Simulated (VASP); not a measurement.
Set up this calculation in VASP 6.6.1, as the native input.

| Item | Value |
| --- | --- |
| Task | single point |
| Functional | PBE |
| Potentials or basis | VASP PAW PBE potentials, release 64 (Cm, P) |
| Cutoff | 520 eV |
| k mesh | 6 × 6 × 6 |
| Occupations | gaussian, width 0.05 eV |
| Spin | collinear spin |
| Starting moments | [7.6, -0.14] μB |
| Hubbard terms | Cm f U = 4.0 eV |
| Dipole correction | no |
| Further INCAR settings | ALGO = Normal; EDIFF = 1e-06; NBANDS = 22 |

The structure of CmP lies in POSCAR:

```
CmP
1.0
    4.1910675071      0.0000000000      0.0000000000
   -2.0955337536      3.6295709301      0.0000000000
    0.0000000000      0.0000000000      3.7360973137
Cm P
1 1
Direct
    0.0000000000      0.0000000000      0.0000000000
    0.6666666667      0.3333333333      0.5000000000
```

These files were run (other wordings do the same):

INCAR

```
SYSTEM = CmP
PREC = Accurate ; ENCUT = 520
EDIFF = 1E-6 ; ISMEAR = 0
SIGMA = 0.05 ; LREAL = .FALSE.
LASPH = .TRUE. ; NELM = 150
ALGO = Normal ; ISIF = 2
LWAVE = .FALSE. ; LCHARG = .TRUE.
ISPIN = 2 ; MAGMOM = 7.6 -0.14
LORBIT = 11 ; LMAXMIX = 6
LDAU = .TRUE. ; LDAUTYPE = 2
LDAUL = 3 -1 ; LDAUU = 4 0
LDAUJ = 0 0 ; LDAUPRINT = 1
GGA = PE ; LELF = .TRUE.
LVHAR = .TRUE. ; NBANDS = 22
```

KPOINTS

```
regular mesh
0
G
  6 6 6
  0 0 0
```

Potentials or basis: VASP PAW PBE potentials, release 64 (Cm, P).

Launch:

```bash
$ cat potpaw_PBE.64/Cm/POTCAR potpaw_PBE.64/P/POTCAR > POTCAR
$ mpirun -np 1 vasp_std > vasp.out
```

Results of the run:

```
Pressure                                              : -7.1 GPa
Net moment                                            : 7.06 μB per cell
Site moments                                          : Cm +6.92; P -0.10 μB
Valence electrons inside the program's atomic spheres : Cm 16.00; P 2.49
```

Caveat: the magnetic or orbital state may not be the lowest; the cell stands under tension; the U is typed as a test and isn't derived for this compound.

Run time: 54 s on 1 thread of Intel(R) Xeon(R) Platinum 8559C (Emerald Rapids), on a shared host, peak memory 0.24 GiB.
